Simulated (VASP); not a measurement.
**GaN: single point with r2SCAN**

GaN:

```
Ga N
1.0
     0.14783    2.25350    2.25350
     2.25350    0.14783    2.25350
     2.40133    2.40133    0.00000
Ga N
1 1
Cartesian
  0.0000 0.0000 0.0000
  3.6020 3.6020 3.3803
```

This cell differs from its parent crystal: strain +0.1312 x Voigt [0, 0, 0, 0, 0, 1].

```yaml
Program: VASP 6.6.1
Task: single point
Functional: r2SCAN
Potentials_or_basis: VASP PAW PBE potentials, release 64 (Ga_d, N)
Cutoff: 520 eV
k_mesh: 10 × 10 × 10
Occupations: gaussian, width 0.05 eV
Spin: no spin polarisation
```

```json
{"Pressure": "4.4 GPa", "Largest force": "1.191 eV/Å", "Band gap on the k mesh": "1.52 eV, direct"}
```

Forces in eV/Å, atoms in the order of the input:
```
Ga   0.000  0.000 -1.191
N    0.000  0.000  1.191
```

Stress tensor (GPa, compression positive):
```
  5.13 -26.72   0.00
-26.72   5.13   0.00
  0.00   0.00   3.04
```

Levels at points of the mesh, in eV from the valence-band top:
```tsv
k point	band 5	band 6	band 7	band 8	band 9	band 10	band 11	band 12	band 13	band 14
(0.00, 0.00, 0.00)	-13.83	-13.82	-0.55	-0.42	0.00	1.52	9.16	11.17	12.50	17.75
(0.50, 0.00, 0.00)	-13.75	-12.42	-7.38	-1.63	-1.57	4.28	9.13	9.59	10.99	15.92
(0.50, 0.50, 0.00)	-13.75	-12.35	-6.56	-3.88	-2.23	2.92	7.77	12.26	13.99	15.55
(0.00, 0.00, 0.50)	-13.78	-12.90	-7.59	-1.11	-0.88	5.24	8.68	11.05	12.18	16.86
(0.50, 0.00, 0.50)	-13.73	-12.23	-6.54	-3.11	-3.05	3.48	6.94	11.73	14.50	15.24
```

It took 5.9 min on 1 thread of Intel(R) Xeon(R) Platinum 8375C CPU @ 2.90GHz (Ice Lake), on a shared host, peak memory 0.2 GiB.

Caveat: the cell differs from its parent crystal (strain +0.1312 x Voigt [0, 0, 0, 0, 0, 1]); the PAW data sets were made with another functional, which shifts forces and pressure a little.
